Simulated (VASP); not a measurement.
Set up this calculation in VASP 6.6.1, as the native input.

```yaml
Task: single point
Functional: LDA
Potentials_or_basis: VASP PAW LDA potentials, release 64 (Mg_sv, O)
Cutoff: 840 eV
k_mesh: 8 × 8 × 8
Occupations: methfessel-paxton, width 0.1 eV
Spin: no spin polarisation
Dipole_correction: no
Further_INCAR_settings: ALGO = Normal; EDIFF = 1e-06; NBANDS = 42
```

The structure of MgO lies in POSCAR:

```
MgO
1.0
    4.1591916552      0.0000000000      0.0000000000
    0.0000000000      4.1591916552      0.0000000000
    0.0000000000      0.0000000000      4.1591916552
Mg O
4 4
Direct
    0.0000000000      0.0000000000      0.0000000000
    0.0000000000      0.5000000000      0.5000000000
    0.5000000000      0.0000000000      0.5000000000
    0.5000000000      0.5000000000      0.0000000000
    0.5000000000      0.0000000000      0.0000000000
    0.5000000000      0.5000000000      0.5000000000
    0.0000000000      0.0000000000      0.5000000000
    0.0000000000      0.5000000000      0.0000000000
```

One way to write it, as run:

INCAR

```
PREC = Accurate
ENCUT = 840
EDIFF = 1E-6
ISMEAR = 1
SIGMA = 0.1
LREAL = False
LASPH = True
NELM = 120
ALGO = Normal
ISIF = 2
LWAVE = False
LCHARG = False
GGA = CA
NBANDS = 42
GGA_COMPAT = False
```

KPOINTS

```
regular mesh
0
Gamma
  8 8 8
```

Potentials or basis: VASP PAW LDA potentials, release 64 (Mg_sv, O).

The run is started by

```sh
$ cat potpaw_LDA.64/Mg_sv/POTCAR potpaw_LDA.64/O/POTCAR > POTCAR
$ mpirun -np 1 vasp_std > vasp.out
```

It gave:

* Pressure: 0.7 GPa
* Band gap on the k mesh: 5.05 eV

It took 2 min on 1 thread of AMD EPYC 7R13 Processor (Zen 3), on a shared host, peak memory 0.26 GiB.
